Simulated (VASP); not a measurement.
# BaF2 (Fm-3m) in VASP: relaxation of cell and atoms with r2SCAN

Aim: the relaxation of cell and atoms of BaF2 with r2SCAN.

Everything below comes from runs of VASP 6.6.1. Logs are shortened: lines on timing, memory, paths and dates and some standing lists are left out, and cuts for length are marked.

**1. The cell of the first run**

The structure is cubic, space group Fm-3m (No. 225). The conventional cell has a = 6.195 Å, b = 6.195 Å, c = 6.195 Å, α = 90.00°, β = 90.00°, γ = 90.00°. Within 3.5 Å of Ba (site symmetry m-3m) lie 8 F at 2.68 Å. F (site symmetry -43m) has 4 Ba at 2.68 Å and 6 F at 3.10 Å within 3.5 Å.

**2. Relaxation of cell and atoms, r2SCAN**

The input, POSCAR:

```
BaF2
1.0
    0.0000000000      3.0974401253     -3.0974401253
    6.1948802507      0.0000000000      0.0000000000
   -3.0974401253     -6.1948802507     -3.0974401253
Ba F
3 6
Direct
    0.6666666667      0.6666666667      0.3333333333
    0.0000000000      0.0000000000      0.0000000000
    0.3333333333      0.3333333333      0.6666666667
    0.8333333333      0.5833333333      0.6666666667
    0.1666666667      0.9166666667      0.3333333333
    0.5000000000      0.2500000000      0.0000000000
    0.1666666667      0.4166666667      0.3333333333
    0.5000000000      0.7500000000      0.0000000000
    0.8333333333      0.0833333333      0.6666666667
```

The input, INCAR.step1:

```
ALGO = Normal
EDIFF = 1E-5
EDIFFG = -0.005
ENCUT = 660
GGA = PE
GGA_COMPAT = F
IBRION = 2
ISIF = 3
ISMEAR = 0
KPAR = 4
LASPH = T
LCHARG = F
LREAL = F
LWAVE = T
NELM = 120
NELMIN = 4
NSW = 100
PREC = Accurate
SIGMA = 0.02
```

The input, INCAR.step2:

```
ALGO = Normal
EDIFF = 1E-7
EDIFFG = -0.015
ENCUT = 660
GGA_COMPAT = F
IBRION = 2
ISIF = 3
ISMEAR = 0
ISTART = 1
KPAR = 4
LASPH = T
LCHARG = F
LMIXTAU = T
LREAL = F
LWAVE = F
METAGGA = R2SCAN
NELM = 120
NELMIN = 4
NSW = 80
PREC = Accurate
SIGMA = 0.02
```

The input, KPOINTS:

```
k-points
0
Gamma
  6 6 6
```

Potentials or basis: VASP PAW PBE potentials, release 64 (Ba_sv, F).

Launch:

```sh
cat potpaw_PBE.64/Ba_sv/POTCAR potpaw_PBE.64/F/POTCAR > POTCAR
cp INCAR.step1 INCAR
mpirun -np 4 vasp_std > vasp.out
cp INCAR.step2 INCAR
mpirun -np 4 vasp_std > vasp.out
```

OUTCAR:

```text
EDIFF = 1E-7
   EDIFFG = -0.015
   ENCUT = 660
   IBRION = 2
   ISIF = 3
   ISMEAR = 0
   ISTART = 1
   LASPH = T
   LREAL = F
   METAGGA = R2SCAN
   NELM = 120
   NELMIN = 4
   NSW = 80
   PREC = Accurate

 ion  position               nearest neighbor table
   1  0.667  0.667  0.333-   8 2.68   7 2.68   5 2.68   5 2.68   7 2.68   9 2.68   6 2.68   4 2.68
                             3 4.38   3 4.38   2 4.38   2 4.38   2 4.38   3 4.38   2 4.38   2 4.38
   2  0.000  0.000  0.000-   5 2.68   9 2.68   8 2.68   6 2.68   6 2.68   8 2.68   4 2.68   7 2.68
                             1 4.38   3 4.38   1 4.38   3 4.38   3 4.38   1 4.38   3 4.38   1 4.38
   3  0.333  0.333  0.667-   6 2.68   4 2.68   9 2.68   4 2.68   9 2.68   5 2.68   8 2.68   7 2.68
                             1 4.38   1 4.38   2 4.38   2 4.38   1 4.38   2 4.38   2 4.38   2 4.38
   4  0.833  0.583  0.667-   3 2.68   3 2.68   2 2.68   1 2.68
   5  0.167  0.917  0.333-   2 2.68   1 2.68   1 2.68   3 2.68
   6  0.500  0.250  0.000-   3 2.68   2 2.68   2 2.68   1 2.68
   7  0.167  0.417  0.333-   1 2.68   1 2.68   2 2.68   3 2.68
   8  0.500  0.750  0.000-   1 2.68   2 2.68   2 2.68   3 2.68
   9  0.833  0.083  0.667-   2 2.68   3 2.68   3 2.68   1 2.68

  LATTYP: Found a body centered orthorhombic cell.
 ALAT       =     4.3804418338
 B/A-ratio  =     1.4142135624
 C/A-ratio  =     3.0000000000

  Lattice vectors:

 A1 = (   3.0974401253,   6.1948802507,   3.0974401253)
 A2 = (  -3.0974401254,   3.0974401254,   6.1948802506)
 A3 = (   3.0974401254,  -6.1948802507,  -3.0974401253)

Analysis of symmetry for initial positions (statically):
=====================================================================
 Subroutine PRICEL returns following result:

  LATTYP: Found a face centered cubic cell.
 ALAT       =     6.1948802497

  Lattice vectors:

 A1 = (  -0.0000000009,   3.0974401244,  -3.0974401253)
 A2 = (   3.0974401250,   3.0974401250,   0.0000000000)
 A3 = (   3.0974401247,  -0.0000000007,  -3.0974401253)

   3 primitive cells build up your supercell.

 Routine SETGRP: Setting up the symmetry group for a
[... 196 lines left out ...]
  energy-cutoff  :      660.00
  volume of cell :      178.30
      direct lattice vectors                 reciprocal lattice vectors
     0.000000000  3.097440125 -3.097440125     0.000000000  0.107615747 -0.215231494
     6.194880251  0.000000000  0.000000000     0.161423621 -0.053807874 -0.053807874
    -3.097440125 -6.194880251 -3.097440125     0.000000000 -0.107615747 -0.107615747

 POSITION                                       TOTAL-FORCE (eV/Angst)
 -----------------------------------------------------------------------------------
      3.09744      0.00000     -3.09744         0.000000      0.000000      0.000000
      0.00000      0.00000      0.00000         0.000000      0.000000      0.000000
     -0.00000     -3.09744     -3.09744         0.000000      0.000000     -0.000000
      1.54872     -1.54872     -4.64616        -0.000002     -0.000000      0.000000
      4.64616     -1.54872     -1.54872        -0.000002     -0.000000      0.000000
      1.54872      1.54872     -1.54872        -0.000002      0.000000      0.000000
      1.54872     -1.54872     -1.54872         0.000002      0.000000     -0.000000
      4.64616      1.54872     -1.54872         0.000002     -0.000000     -0.000000
     -1.54872     -1.54872     -4.64616         0.000002     -0.000000     -0.000000
 -----------------------------------------------------------------------------------
    total drift:                                0.000000      0.000000      0.000000

  FREE ENERGIE OF THE ION-ELECTRON SYSTEM (eV)
  ---------------------------------------------------
  free  energy   TOTEN  =      -135.2028512414 eV

  energy  without entropy=     -135.2028512414  energy(sigma->0) =     -135.20285124

--------------------------------------- Ionic step        2  -------------------------------------------

 number of electron      71.9999986 magnetization

 Free energy of the ion-electron system (eV)
  ---------------------------------------------------
  ext. energy  EPLUGINS =         0.00000000
  ---------------------------------------------------
  free energy    TOTEN  =      -135.20958150 eV

  energy without entropy =     -135.20958150  energy(sigma->0) =     -135.20958150

 E-fermi :  -2.4777     XC(G=0):  -9.1758

 val. band max:       -2.6417487931   @ k =   0.0000   0.0000   0.3333
 cond. band min:       4.6318241560   @ k =   0.0000   0.0000   0.0000
 fundamental gap:      7.2735729491
 Fermi energy:        -2.4776851308

 k-point     1 :       0.0000    0.0000    0.0000
  band No.  band energies     occupation
      1     -26.3166      2.00000
      2     -26.0095      2.00000
      3     -26.0095      2.00000
      4     -22.9177      2.00000
      5     -22.9177      2.00000
      6     -22.8761      2.00000
[... 1093 lines left out ...]
     42       7.5583      0.00000
     43       7.6649      0.00000

 [... further k-points ...]
[... 5 lines left out ...]
  --------------------------------------------------------------------------------------
  -------------------------------------------------------------------------------------
  Total       -0.1262275     -0.1265474     -0.1265474      0.0000000     -0.0000030      0.0000000
  in kB       -1.1165346     -1.1193640     -1.1193640      0.0000000     -0.0000269      0.0000000
  external PRESSURE =      -1.1184208 kB  Pullay stress =       0.0000000 kB

 VOLUME and BASIS-vectors are now :
 -----------------------------------------------------------------------------
  energy-cutoff  :      660.00
  volume of cell :      181.13
      direct lattice vectors                 reciprocal lattice vectors
    -0.000000000  3.113721827 -3.113721827    -0.000000000  0.107053188 -0.214105880
     6.227448702 -0.000000000 -0.000000000     0.160579404 -0.053526346 -0.053526346
    -3.113724351 -6.227458095 -3.113736268    -0.000000000 -0.107052692 -0.107052692

 POSITION                                       TOTAL-FORCE (eV/Angst)
 -----------------------------------------------------------------------------------
      3.11372     -0.00000     -3.11373        -0.000000      0.000000      0.000000
      3.11372     -6.22746     -3.11374        -0.000000     -0.000000     -0.000000
     -0.00000     -3.11373     -3.11373        -0.000000     -0.000000     -0.000000
      1.55686     -1.55687     -4.67059         0.000011     -0.000000     -0.000000
      4.67059     -1.55687     -1.55687         0.000011     -0.000000     -0.000000
     -1.55686     -4.67060     -4.67060         0.000011     -0.000000     -0.000000
      1.55686     -1.55687     -1.55687        -0.000011      0.000000      0.000000
      4.67059      1.55686     -1.55686        -0.000011      0.000000      0.000000
     -1.55686     -1.55687     -4.67059        -0.000011      0.000000      0.000000
 -----------------------------------------------------------------------------------
    total drift:                                0.000000      0.000000      0.000000

  FREE ENERGIE OF THE ION-ELECTRON SYSTEM (eV)
  ---------------------------------------------------
  free  energy   TOTEN  =      -135.2095814953 eV

  energy  without entropy=     -135.2095814953  energy(sigma->0) =     -135.20958150

 reached required accuracy - stopping structural energy minimisation
```

OUTCAR.step1:

```text
EDIFF = 1E-5
   EDIFFG = -0.005
   ENCUT = 660
   GGA = PE
   IBRION = 2
   ISIF = 3
   ISMEAR = 0
   LASPH = T
   LREAL = F
   NELM = 120
[... 1441 lines left out ...]
  -------------------------------------------------------------------------------------
  Total       -0.0237223     -0.0247030     -0.0247030      0.0000000      0.0001423      0.0000000
  in kB       -0.2048247     -0.2132929     -0.2132929      0.0000000      0.0012290      0.0000000
  external PRESSURE =      -0.2104702 kB  Pullay stress =       0.0000000 kB
[... 24 lines left out ...]
  FREE ENERGIE OF THE ION-ELECTRON SYSTEM (eV)
  ---------------------------------------------------
  free  energy   TOTEN  =       -51.3921794852 eV

  energy  without entropy=      -51.3921794852  energy(sigma->0) =      -51.39217949

 reached required accuracy - stopping structural energy minimisation
```

Run time: 15 min. Hardware: 4 MPI ranks of Intel Xeon 6975P-C (Granite Rapids), shared host; peak memory 0.68 GiB.

What came out:

* Free energy: -135.2096 eV
* Relaxed volume: 20.13 Å³/atom
* Relaxed cell: a = 4.403 Å, b = 6.227 Å, c = 7.627 Å, α = 114.09°, β = 106.78°, γ = 90.00°
* Space group after relaxing (to 0.1 Å): Fm-3m (No. 225)
* Energy gained by relaxing: 0.7 meV/atom
* Ionic steps: 2
* Pressure after relaxing: -0.1 GPa
* Band gap on the k mesh: 7.27 eV

Step by step:
```tsv
step	energy change (eV)	largest force (eV/Å)	pressure (GPa)	volume (Å³)
1	0.0000	0.0000	0.88	178.30
2	-0.0067	0.0000	-0.11	181.13
```

Final structure:
```yaml
crystal:
  lattice:
    - [0.00000, 3.11372, -3.11372]
    - [6.22745, 0.00000, 0.00000]
    - [-3.11372, -6.22746, -3.11374]
  atoms:
    - { symbol: Ba, position: [0.66667, 0.66667, 0.33333] }
    - { symbol: Ba, position: [0.00000, 0.00000, 0.00000] }
    - { symbol: Ba, position: [0.33333, 0.33333, 0.66667] }
    - { symbol: F, position: [0.83333, 0.58333, 0.66667] }
    - { symbol: F, position: [0.16667, 0.91667, 0.33333] }
    - { symbol: F, position: [0.50000, 0.25000, 0.00000] }
    - { symbol: F, position: [0.16667, 0.41667, 0.33333] }
    - { symbol: F, position: [0.50000, 0.75000, 0.00000] }
    - { symbol: F, position: [0.83333, 0.08333, 0.66667] }
```

Caveat: the PAW data sets were made with another functional, which shifts forces and pressure a little; spin-orbit coupling is left out, which moves the levels of the heavy elements.
